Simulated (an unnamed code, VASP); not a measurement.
One calculation of HgTe, two programs

The input POSCAR:

```
HgTe
1.0
    4.6554375016      0.0000000000      0.0000000000
   -2.3277187508      4.0317271421      0.0000000000
    0.0000000000      0.0000000000     10.4231886400
Hg Te
3 3
Direct
    0.6838584700      0.0000000000      0.3333333333
    0.0000000000      0.6838584700      0.6666666667
    0.3161415300      0.3161415300      0.0000000000
    0.5144290500      0.0000000000      0.8333333333
    0.0000000000      0.5144290500      0.1666666667
    0.4855709500      0.4855709500      0.5000000000
```

Contents of INCAR.step1:

```
SYSTEM = HgTe
PREC = Accurate
ENCUT = 520
ISMEAR = -1
SIGMA = 0.05
LREAL = .False.
LASPH = .True.
NELM = 60
NBANDS = 36
GGA = PE
ALGO = Normal
EDIFF = 1E-4
LWAVE = .True.
LCHARG = .False.
```

The input INCAR.step2:

```
SYSTEM = HgTe
PREC = Accurate
ENCUT = 520
EDIFF = 1E-6
ISMEAR = -1
SIGMA = 0.05
LREAL = .False.
LASPH = .True.
NELM = 60
ALGO = Normal
ISIF = 2
LWAVE = .False.
LCHARG = .False.
METAGGA = R2SCAN
LMIXTAU = .True.
NBANDS = 36
ISTART = 1
```

Contents of KPOINTS:

```
regular mesh
0
Gamma
  7 7 3
  0 0 0
```

input.yaml

```yaml
crystal:
  lattice:
    - [4.6554375016, 0.0, 0.0]
    - [-2.3277187508, 4.0317271421, 0.0]
    - [0.0, 0.0, 10.42318864]
  atoms:
    - { symbol: Hg, position: [0.68385847, 0.0, 0.3333333333] }
    - { symbol: Hg, position: [0.0, 0.68385847, 0.6666666667] }
    - { symbol: Hg, position: [0.31614153, 0.31614153, 0.0] }
    - { symbol: Te, position: [0.51442905, 0.0, 0.8333333333] }
    - { symbol: Te, position: [0.0, 0.51442905, 0.1666666667] }
    - { symbol: Te, position: [0.48557095, 0.48557095, 0.5] }
hamiltonian:
  xc: r2scan
  pseudopotentials: { kind: paw }
kpoints:
  mp_grid: { grid: [7, 7, 3] }
  band_path:
    path:
      - [[0.0, 0.0, 0.0], [0.5, 0.0, 0.0], [0.3333333333, 0.3333333333, 0.0], [0.0, 0.0, 0.0], [0.0, 0.0, 0.5], [0.5, 0.0, 0.5], [0.3333333333, 0.3333333333, 0.5], [0.0, 0.0, 0.5]]
      - [[0.5, 0.0, 0.5], [0.5, 0.0, 0.0]]
      - [[0.3333333333, 0.3333333333, 0.0], [0.3333333333, 0.3333333333, 0.5]]
    npoints: 14
scf:
  occupations: { method: fermi_dirac, width: 0.05 }
  n_extra_bands: 15
output:
  forces: true
  stress: true
  eigenvalues: true
  fatbands: true
```

Alike in both runs: functional r2SCAN; k mesh 7 × 7 × 3; occupations fermi-dirac, width 0.05 eV; no spin polarisation.

|  | VASP | unnamed code |
| --- | --- | --- |
| version | VASP 6.6.1 | unnamed code |
| potentials or method | VASP PAW PBE potentials, release 64 (Hg, Te) | unnamed-code PAW |
| plane-wave cutoff (eV) | 520 | 500 |
| valence electrons in the cell | 54 | 108 |
| task | single point | band structure |

VASP gave:

- gap on the k mesh at the Fermi level (eV): 0.87
- least direct gap on the mesh (eV): 1.03
- pressure (GPa): 0.0
- traceless stress, the component that is largest in VASP (GPa): -0.09
- rms of the force components (eV/Å): 0.002

Question: Estimate the unnamed code's values.

Answer: gap on the k mesh at the Fermi level (eV): 0.90; least direct gap on the mesh (eV): 1.05; pressure (GPa): -0.2; traceless stress, the component that is largest in VASP (GPa): -0.11; rms of the force components (eV/Å): 0.014.

VASP's potentials were made for PBE, not for r2SCAN. Atom by atom the forces differ by 0.014 eV/Å (rms over components). VASP's potentials hold 54 valence electrons a cell and the unnamed code's 108, so a difference there can come from the potentials and not from the codes.

Neither program's run includes spin-orbit coupling.

Cost of the runs:

|  | VASP | unnamed code |
| --- | --- | --- |
| wall time | not given | 166 s |
| run on | 1 core | 2 threads |
| processor | AMD EPYC 9R45 (Zen 5) | Intel Xeon at 2.7 GHz |
| launch command | `mpirun -np 1 vasp_std > vasp.out` | `dft run input.yaml --threads 2 --pin off --max-ram 5632MiB --backend cpu --events-out ev --progress --plain --runs-dir out` |

Each time is that of a single run on a shared host, so it is rough. A time includes anything else that the run computed. The unnamed code was a development build.
